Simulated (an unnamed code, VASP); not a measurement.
SnO in VASP and in the unnamed code

File INCAR:

```
PREC     = Accurate       # precision mode
ENCUT    = 1340           # plane-wave cutoff, eV
EDIFF    = 1E-6           # SCF threshold, eV
ISMEAR   = 0              # smearing method
SIGMA    = 0.15           # smearing width, eV
LREAL    = F              # projectors in reciprocal space
LASPH    = T              # aspherical terms in the spheres
NELM     = 120            # most SCF steps
ALGO     = Normal         # electronic algorithm
ISIF     = 2              # what is computed and relaxed
LWAVE    = F              # write WAVECAR
LCHARG   = F              # write CHGCAR
GGA      = CA             # functional
NBANDS   = 28             # bands
GGA_COMPAT= F
```

File KPOINTS:

```
Automatic mesh
0
Gamma
  10 10 8
```

File POSCAR:

```
SnO
1.0
    3.6528000000      0.0000000000      0.0000000000
    0.0000000000      3.6528000000      0.0000000000
    0.0000000000      0.0000000000      4.6562290729
Sn O
2 2
Direct
    0.0000000000      0.5000000000      0.2455950842
    0.5000000000      0.0000000000      0.7544049158
    0.0000000000      0.0000000000      0.0000000000
    0.5000000000      0.5000000000      0.0000000000
```

Input for the unnamed code:

```yaml
crystal:
  lattice:
    - [3.6528, 0.0, 0.0]
    - [0.0, 3.6528, 0.0]
    - [0.0, 0.0, 4.6562290729]
  atoms:
    - { symbol: Sn, position: [0.0, 0.5, 0.2455950842] }
    - { symbol: Sn, position: [0.5, 0.0, 0.7544049158] }
    - { symbol: O, position: [0.0, 0.0, 0.0] }
    - { symbol: O, position: [0.5, 0.5, 0.0] }
basis:
  ecutwfc: 520.0
kpoints:
  mp_grid: { grid: [10, 10, 8] }
hamiltonian:
  xc: lda
  pseudopotentials: { kind: paw, paw: { folder: soft_1 } }
scf:
  occupations: { method: gaussian, width: 0.15 }
output:
  forces: true
  stress: true
  eigenvalues: true
```

Alike in both runs: task single point; functional LDA; k mesh 10 × 10 × 8; occupations gaussian, width 0.15 eV; no spin polarisation.

|  | VASP | unnamed code |
| --- | --- | --- |
| version | VASP 6.6.1 | unnamed code |
| potentials or method | VASP PAW LDA potentials, release 64 (Sn_d, O_h) | scalar-relativistic, plane waves, PAW |
| plane-wave cutoff (eV) | 1340 | 520 |
| valence electrons in the cell | 40 | 40 |

|  | VASP | unnamed code | unnamed code less VASP |
| --- | --- | --- | --- |
| gap on the k mesh at the Fermi level (eV) | none | none | - |
| pressure (GPa) | 8.5 | 7.9 | -0.60 |
| traceless stress, the component that is largest in VASP (GPa) | -2.80 | -2.81 | -0.017 |
| rms of the force components (eV/Å) | 0.410 | 0.344 | -0.0657 |

The unnamed code warns that its potentials were made for another functional, while VASP's fit it. LDA's correlation is that of Perdew and Zunger in VASP and of Perdew and Wang (1992) in the unnamed code. Atom by atom the forces differ by 0.066 eV/Å (rms over components). A gap of «none» marks a metal or a gap that the smearing closes.

How long it took:

- unnamed code: 11 s of wall time on 1 thread of an AMD EPYC 7R43 (Zen 3), started by `dft run input.yaml --threads 1 --pin off --max-ram 2048MiB --backend cpu --events-out ev --progress --plain --runs-dir out`.

Each time is that of a single run on a host shared with other jobs, which can slow it. A run may also have computed things that aren't shown. The unnamed code was a development build. These times show the scale of the cost.
